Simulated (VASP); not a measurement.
# CdTe (e600) (R3m) in VASP: notebook

The runs below take CdTe (e600) through single point, relaxation of the atoms, with PBEsol.

All numbers are computed with VASP 6.6.1; they aren't measurements. Logs are shortened: lines on timing, memory, paths and dates and some standing lists are left out, and cuts for length are marked.

## Step 1: The cell of the first run

It takes space group R3m (No. 160, trigonal). Conventional cell: a = 4.521 Å, b = 4.521 Å, c = 11.385 Å, α = 90.00°, β = 90.00°, γ = 120.00°. Within 3.7 Å of Cd (site symmetry 3m) lie 4 Te at 2.79 to 2.80 Å. Within 3.7 Å of Te (site symmetry 3m) lie 4 Cd at 2.79 to 2.80 Å.

## Step 2: Single point, PBEsol

The input, INCAR:

```
SYSTEM = CdTe
PREC = Accurate
ENCUT = 500
EDIFF = 1E-6
ISMEAR = 0
SIGMA = 0.01
LREAL = .FALSE.
LASPH = .TRUE.
NELM = 120
ALGO = Normal
ISIF = 2
LWAVE = .FALSE.
LCHARG = .FALSE.
GGA = PS
NBANDS = 16
GGA_COMPAT = .FALSE.
```

The input, KPOINTS:

```
Automatic mesh
0
G
  6 6 6
  0 0 0
```

The input, POSCAR:

```
CdTe
1.0
    0.0598912035      3.2564867236      3.2564867236
    3.2564867236      0.0598912035      3.2564867236
    3.2564867236      3.2564867236      0.0598912035
Cd Te
1 1
Direct
    0.0018819961      0.0018819961      0.0018819961
    0.2481180039      0.2481180039      0.2481180039
```

Potentials or basis: VASP PAW PBE potentials, release 64 (Cd, Te).

Launch:

```sh
$ cat potpaw_PBE.64/Cd/POTCAR potpaw_PBE.64/Te/POTCAR > POTCAR
$ mpirun -np 1 vasp_std > vasp.out
```

OUTCAR:

```text
SYSTEM = CdTe
   PREC = Accurate
   ENCUT = 500
   EDIFF = 1E-6
   ISMEAR = 0
   LREAL = .FALSE.
   LASPH = .TRUE.
   NELM = 120
   ISIF = 2
   GGA = PS

 ion  position               nearest neighbor table
   1  0.002  0.002  0.002-   2 2.79   2 2.79   2 2.79   2 2.80
   2  0.248  0.248  0.248-   1 2.79   1 2.79   1 2.79   1 2.80

  LATTYP: Found a trigonal (rhomboedric) cell.
 ALAT       =     4.6057571059
 COS(alpha) =     0.5183036990

  Lattice vectors:

 A1 = (   0.0598912035,   3.2564867236,   3.2564867236)
 A2 = (   3.2564867236,   0.0598912035,   3.2564867236)
 A3 = (   3.2564867236,   3.2564867236,   0.0598912035)

Analysis of symmetry for initial positions (statically):
=====================================================================
 Subroutine PRICEL returns:
 Original cell was already a primitive cell.

 Routine SETGRP: Setting up the symmetry group for a
 trigonal (rhombohedral) supercell.

 Subroutine GETGRP returns: Found  6 space group operations
 (whereof  6 operations were pure point group operations)
 out of a pool of 12 trial point group operations.

The static configuration has the point symmetry C_3v.

Analysis of symmetry for dynamics (positions and initial velocities):
=====================================================================
 Subroutine PRICEL returns:
 Original cell was already a primitive cell.

 Routine SETGRP: Setting up the symmetry group for a
 trigonal (rhombohedral) supercell.

 Subroutine GETGRP returns: Found  6 space group operations
 (whereof  6 operations were pure point group operations)
 out of a pool of 12 trial point group operations.

The dynamic configuration has the point symmetry C_3v.

 Subroutine INISYM returns: Found  6 space group operations
 (whereof  6 operations are pure point group operations),
 and found     1 'primitive' translations

----------------------------------------------------------------------------------------

                                     Primitive cell

  volume of cell :      67.1630

  direct lattice vectors                    reciprocal lattice vectors
     0.059891203  3.256486724  3.256486724    -0.157841660  0.154991163  0.154991163
     3.256486724  0.059891203  3.256486724     0.154991163 -0.157841660  0.154991163
     3.256486724  3.256486724  0.059891203     0.154991163  0.154991163 -0.157841660

  length of vectors
     4.605757106  4.605757106  4.605757106     0.270108331  0.270108331  0.270108331

  position of ions in fractional coordinates (direct lattice)
     0.001881996  0.001881996  0.001881996
     0.248118004  0.248118004  0.248118004
[... 74 lines left out ...]
   LASPH  =      T    aspherical Exc in radial PAW
   ENCUT  =  500.0 eV  36.75 Ry    6.06 a.u.   8.40  8.40  8.40*2*pi/ulx,y,z
   NELM   =    120;   NELMIN=  2; NELMDL= -5     # of ELM steps
   EDIFF  = 0.1E-05   stopping-criterion for ELM
   LREAL  =      F    real-space projection
   EDIFFG = 0.1E-04   stopping-criterion for IOM
   NSW    =      0    number of steps for IOM
   IBRION =     -1    ionic relax: 0-MD 1-quasi-New 2-CG
   NFREE  =      0    steps in history (QN), initial steepest desc. (CG)
   ISIF   =      2    stress and relaxation
   ISYM   =      2    0-nonsym 1-usesym 2-fastsym
   POTIM  = 0.5000    time-step for ionic-motion
   TEBEG  =    0.0;   TEEND  =   0.0 temperature during run
   PSTRESS=    0.0 pullay stress
   NELECT =      18.0000    total number of electrons
   NUPDOWN=      -1.0000    fix difference up-down
   EMIN   =  10.00;   EMAX   =-10.00  energy-range for DOS
   EFERMI =   0.00;   METHOD = LEGACY
   ISMEAR =     0;   SIGMA  =   0.01  broadening in eV -4-tet -1-fermi 0-gaus
   EFERMI_NEDOS =   21; number of points for ismear=-14 and -15
   IALGO  =     38    algorithm
   IMIX   =      4    mixing-type and parameters
     AMIX     =   0.40;   BMIX     =  1.00
     AMIX_MAG =   1.60;   BMIX_MAG =  1.00
  volume/ion in A,a.u.               =      33.58       226.62
  Fermi-wavevector in a.u.,A,eV,Ry     =   1.055494  1.994594 15.157801  1.114067
  Thomas-Fermi vector in A             =   2.190694
   LORBIT       =      0    0 simple, 1 ext, 2 COOP (PROOUT), +10 PAW based schemes
   GGA     = PS    functional components
   LHFCALC =     F    Hartree Fock is set to
   AEXX    =    0.0000 exact exchange contribution
   IVDW    =     0    specifies the selected vdW correction
   LEPSILON=     F    determine dielectric tensor
   LRPA    =     F    only Hartree local field effects (RPA)
 non-spin polarized calculation
 Gauss-broadening in eV      SIGMA  =   0.01
  energy-cutoff  :      500.00
  volume of cell :       67.16
 maximum number of plane-waves:      1721
 NGX is ok and might be reduce to    36
   NGX = 17   NGY = 17   NGZ = 17

 number of electron      17.9999997 magnetization

 Free energy of the ion-electron system (eV)
  ---------------------------------------------------
  ext. energy  EPLUGINS =         0.00000000
  ---------------------------------------------------
  free energy    TOTEN  =        -5.47530374 eV

  energy without entropy =       -5.47530374  energy(sigma->0) =       -5.47530374

 E-fermi :   2.4509     XC(G=0):  -8.8395

 val. band max:        2.3877758354   @ k =   0.0000   0.0000   0.0000
 cond. band min:       3.0268919910   @ k =   0.0000   0.0000   0.0000
 fundamental gap:      0.6391161556
 Fermi energy:         2.4508847624

 k-point     1 :       0.0000    0.0000    0.0000
  band No.  band energies     occupation
      1      -8.9513      2.00000
      2      -5.9761      2.00000
      3      -5.9675      2.00000
      4      -5.9675      2.00000
      5      -5.6966      2.00000
      6      -5.6966      2.00000
[... 433 lines left out ...]
      3      -5.8283      2.00000
      4      -5.7477      2.00000
      5      -5.6831      2.00000
      6      -5.1328      2.00000
[... 8 lines left out ...]
     15      13.3262      0.00000
     16      13.6780      0.00000

 [... further k-points ...]
[... 5 lines left out ...]
  --------------------------------------------------------------------------------------
  -------------------------------------------------------------------------------------
  Total        0.3804689      0.3804689      0.3804689     -0.1572743     -0.1572743     -0.1572743
  in kB        9.0761089      9.0761089      9.0761089     -3.7517868     -3.7517868     -3.7517868
  external PRESSURE =       9.0761089 kB  Pullay stress =       0.0000000 kB

 VOLUME and BASIS-vectors are now :
 -----------------------------------------------------------------------------
  energy-cutoff  :      500.00
  volume of cell :       67.16
      direct lattice vectors                 reciprocal lattice vectors
     0.059891203  3.256486724  3.256486724    -0.157841660  0.154991163  0.154991163
     3.256486724  0.059891203  3.256486724     0.154991163 -0.157841660  0.154991163
     3.256486724  3.256486724  0.059891203     0.154991163  0.154991163 -0.157841660

 POSITION                                       TOTAL-FORCE (eV/Angst)
 -----------------------------------------------------------------------------------
      0.01237      0.01237      0.01237         0.000932      0.000932      0.000932
      1.63085      1.63085      1.63085        -0.000932     -0.000932     -0.000932
 -----------------------------------------------------------------------------------
    total drift:                                0.000184      0.000184      0.000183

  FREE ENERGIE OF THE ION-ELECTRON SYSTEM (eV)
  ---------------------------------------------------
  free  energy   TOTEN  =        -5.4753037425 eV

  energy  without entropy=       -5.4753037425  energy(sigma->0) =       -5.47530374
```

It took 61 s on 1 thread of Intel Xeon 8259CL, shared host; peak memory 0.21 GiB.

What came out:

* Free energy: -5.4753 eV
* Pressure: 0.9 GPa
* Band gap on the k mesh: 0.64 eV, direct

Levels at points of the mesh, in eV from the valence-band top:
```tsv
k point	band 7	band 8	band 9	band 10	band 11	band 12
(0.00, 0.00, 0.00)	-0.16	0.00	0.00	0.64	4.33	4.57
(0.50, 0.00, 0.00)	-4.58	-0.95	-0.82	1.62	5.02	5.05
(0.50, 0.50, 0.00)	-4.47	-2.06	-1.90	2.33	2.62	8.64
(0.50, 0.50, 0.50)	-4.67	-0.77	-0.77	1.89	5.19	5.19
```

Caveat: the PAW data sets were made with another functional, which shifts forces and pressure a little; spin-orbit coupling is left out, which moves the levels of the heavy elements.

## Step 3: Relaxation of the atoms, PBEsol (strained cell)

The input, INCAR:

```
SYSTEM = CdTe
ALGO = Normal
EDIFF = 1E-7
EDIFFG = -0.002
ENCUT = 450
GGA = PS
GGA_COMPAT = .False.
IBRION = 2
ISIF = 2
ISMEAR = 0
LASPH = .True.
LCHARG = .False.
LREAL = .False.
LWAVE = .False.
NELM = 120
NELMIN = 4
NSW = 60
PREC = Accurate
SIGMA = 0.02
```

The input, KPOINTS:

```
k-points
0
Gamma
  6 6 6
  0 0 0
```

The input, POSCAR:

```
CdTe
1.0
    0.0556049481      3.2522004683      3.2522004683
    3.2522004683      0.0556049481      3.2522004683
    3.2522004683      3.2522004683      0.0556049481
Cd Te
1 1
Direct
    0.0016343232      0.0016343232      0.0016343232
    0.2483656768      0.2483656768      0.2483656768
```

Potentials or basis: VASP PAW PBE potentials, release 64 (Cd, Te).

Launch:

```sh
$ cat potpaw_PBE.64/Cd/POTCAR potpaw_PBE.64/Te/POTCAR > POTCAR
$ mpirun -np 1 vasp_std > vasp.out
```

It took 55 s on 1 thread of Intel Xeon 8259CL, shared host; peak memory 0.19 GiB.

The run converged. Its results:

| Property | Result |
| --- | --- |
| Free energy | -5.4749 eV |
| Energy gained by relaxing | 0.0 meV/atom |
| Ionic steps | 3 |
| Pressure after relaxing | 0.9 GPa |
| Band gap on the k mesh | 0.65 eV, direct |

Stress tensor (GPa, compression positive):
```
 0.91 -0.35 -0.35
-0.35  0.91 -0.35
-0.35 -0.35  0.91
```

Final structure:
```yaml
crystal:
  lattice:
    - [0.05560, 3.25220, 3.25220]
    - [3.25220, 0.05560, 3.25220]
    - [3.25220, 3.25220, 0.05560]
  atoms:
    - { symbol: Cd, position: [0.00177, 0.00177, 0.00177] }
    - { symbol: Te, position: [0.24823, 0.24823, 0.24823] }
```

Levels at points of the mesh, in eV from the valence-band top:
```tsv
k point	band 6	band 7	band 8	band 9	band 10	band 11	band 12	band 13
(0.00, 0.00, 0.00)	-8.09	-0.15	0.00	0.00	0.65	4.34	4.57	4.57
(0.50, 0.00, 0.00)	-7.72	-4.59	-0.94	-0.82	1.63	5.03	5.05	6.87
(0.50, 0.50, 0.00)	-7.59	-4.47	-2.06	-1.91	2.33	2.61	8.67	9.06
(0.50, 0.50, 0.50)	-7.76	-4.67	-0.78	-0.78	1.88	5.19	5.19	6.93
```

Caveat: the cell differs from its parent crystal (strained cell); the PAW data sets were made with another functional, which shifts forces and pressure a little; spin-orbit coupling is left out, which moves the levels of the heavy elements.

## Step 4: Relaxation of the atoms, PBEsol (strained cell)

The input, INCAR:

```
SYSTEM = CdTe
ALGO = Normal ; EDIFF = 1E-7
EDIFFG = -0.002 ; ENCUT = 450
GGA = PS ; GGA_COMPAT = .False.
IBRION = 2 ; ISIF = 2
ISMEAR = 0 ; LASPH = .True.
LCHARG = .False. ; LREAL = .False.
LWAVE = .False. ; NELM = 120
NELMIN = 4 ; NSW = 60
PREC = Accurate ; SIGMA = 0.02
```

KPOINTS is that of step 3.

The input, POSCAR:

```
CdTe
1.0
    0.0598912035      3.2564867236      3.2564867236
    3.2564867236      0.0598912035      3.2564867236
    3.2564867236      3.2564867236      0.0598912035
Cd Te
1 1
Direct
    0.0017612272      0.0017612272      0.0017612272
    0.2482387728      0.2482387728      0.2482387728
```

Launch:

```sh
$ cat potpaw_PBE.64/Cd/POTCAR potpaw_PBE.64/Te/POTCAR > POTCAR
$ mpirun -np 1 vasp_std > vasp.out
```

Run time: 57 s. Hardware: 1 thread of Intel Xeon 8259CL, shared host; peak memory 0.19 GiB.

It converged, with:

```
Free energy               : -5.4750 eV
Energy gained by relaxing : 0.0 meV/atom
Ionic steps               : 3
Pressure after relaxing   : 0.8 GPa
Band gap on the k mesh    : 0.64 eV, direct
```

Stress tensor (GPa, compression positive):
```
 0.82 -0.37 -0.37
-0.37  0.82 -0.37
-0.37 -0.37  0.82
```

Final structure:
```cif
data_structure
_symmetry_space_group_name_H-M 'P 1'
_symmetry_Int_Tables_number 1
_cell_length_a 4.6058
_cell_length_b 4.6058
_cell_length_c 4.6058
_cell_angle_alpha 58.781
_cell_angle_beta 58.781
_cell_angle_gamma 58.781
_cell_volume 67.16
loop_
_atom_site_label
_atom_site_type_symbol
_atom_site_fract_x
_atom_site_fract_y
_atom_site_fract_z
_atom_site_occupancy
Cd1 Cd 0.00190 0.00190 0.00190 1
Te1 Te 0.24810 0.24810 0.24810 1
```

Levels at points of the mesh, in eV from the valence-band top:
```
           k point  band 5  band 6  band 7  band 8  band 9  band 10  band 11  band 12  band 13
(0.00, 0.00, 0.00)   -8.09   -8.09   -0.16    0.00    0.00     0.64     4.33     4.57     4.57
(0.50, 0.00, 0.00)   -8.07   -7.72   -4.58   -0.95   -0.82     1.62     5.02     5.04     6.86
(0.50, 0.50, 0.00)   -8.05   -7.59   -4.47   -2.06   -1.90     2.33     2.62     8.64     9.04
(0.50, 0.50, 0.50)   -8.08   -7.77   -4.67   -0.77   -0.77     1.89     5.19     5.19     6.93
```

Caveat: the cell differs from its parent crystal (strained cell); the PAW data sets were made with another functional, which shifts forces and pressure a little; spin-orbit coupling is left out, which moves the levels of the heavy elements.

## Step 5: Overview

```tsv
task	cell	cutoff (eV)	smearing	gap on the mesh (eV)	pressure (GPa)
single point	a = 4.606 Å, angles 58.8°, 2 atoms	500	gaussian 0.01 eV	0.64	0.9
relaxation of the atoms	atoms relaxed from a = 4.600 Å, angles 58.9°, 2 atoms	450	gaussian 0.02 eV	0.65	0.9
relaxation of the atoms	atoms relaxed from a = 4.606 Å, angles 58.8°, 2 atoms	450	gaussian 0.02 eV	0.64	0.8
```

Alike in all rows: level PBEsol; potentials or basis VASP PAW PBE potentials, release 64 (Cd, Te); no spin polarisation; k mesh 6 × 6 × 6.

Caveats: the PAW data sets were made with another functional, which shifts forces and pressure a little; spin-orbit coupling is left out, which moves the levels of the heavy elements.

Absolute energies hang on the potentials; compare differences alone.
